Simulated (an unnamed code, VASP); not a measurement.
## ScRhC6N6: VASP beside the unnamed code

```xyz
14
Lattice="0.0000 5.4708 5.4708 5.4708 0.0000 5.4708 5.4708 5.4708 0.0000" Properties=species:S:1:pos:R:3 pbc="T T T"
Sc    0.0000    0.0000    0.0000
Rh    5.4708    5.4708    5.4708
C     2.3238    5.4708    5.4708
C     5.4708    2.3238    5.4708
C     5.4708    5.4708    2.3238
C     8.6177    5.4708    5.4708
C     5.4708    8.6177    5.4708
C     5.4708    5.4708    8.6177
N     3.4884    5.4708    5.4708
N     5.4708    3.4884    5.4708
N     5.4708    5.4708    3.4884
N     7.4531    5.4708    5.4708
N     5.4708    7.4531    5.4708
N     5.4708    5.4708    7.4531
```

Alike in both runs: functional PBE; k mesh 4 × 4 × 4; occupations gaussian, width 0.02 eV; no spin polarisation.

The unnamed code relaxed the structure, and its values are those at the end. VASP's run is a single point on that final structure, the one shown.

```csv
,VASP,unnamed code
version,VASP 6.6.1,unnamed code
potentials or method,"VASP PAW PBE potentials, release 64 (Sc_sv, Rh_pv, C, N)","scalar-relativistic, plane waves, PAW"
plane-wave cutoff (eV),520,420
valence electrons in the cell,80,82
```

|  | VASP | unnamed code | unnamed code less VASP |
| --- | --- | --- | --- |
| gap on the k mesh at the Fermi level (eV) | 3.13 | 3.12 | -0.003 |
| least direct gap on the mesh (eV) | 3.22 | 3.22 | -0.001 |
| pressure (GPa) | 0.4 | 0.0 | -0.35 |
| rms of the force components (eV/Å) | 0.216 | 0.004 | -0.2120 |

One of these differences is far larger than is usual between the two programs; its cause wasn't traced. The functional is the same, so the differences come from potentials, cutoffs and numerics. VASP's potentials hold 80 valence electrons a cell and the unnamed code's 82, so a difference there can come from the potentials and not from the codes. The unnamed code's warnings: xc potential rough in thin density.

Noted on VASP's run: the standard files for N, O and F lose accuracy on very short bonds.

How long it took:

|  | VASP | unnamed code |
| --- | --- | --- |
| wall time | not given | 10 s |
| run on | 1 core | 1 thread |
| processor | Intel Xeon 6975P-C (Granite Rapids) | AMD EPYC 9R45 (Zen 5) |
| launch command | `mpirun -np 1 vasp_std > vasp.out` | `dft run input.yaml --threads 1 --pin off --max-ram 2560MiB --backend cpu --events-out ev --progress --plain --runs-dir out` |

Each run was timed once on a shared host, so it is rough. The unnamed code's time covers its whole relaxation, of 3 steps. The unnamed code was a development build. These times show the scale of the cost.
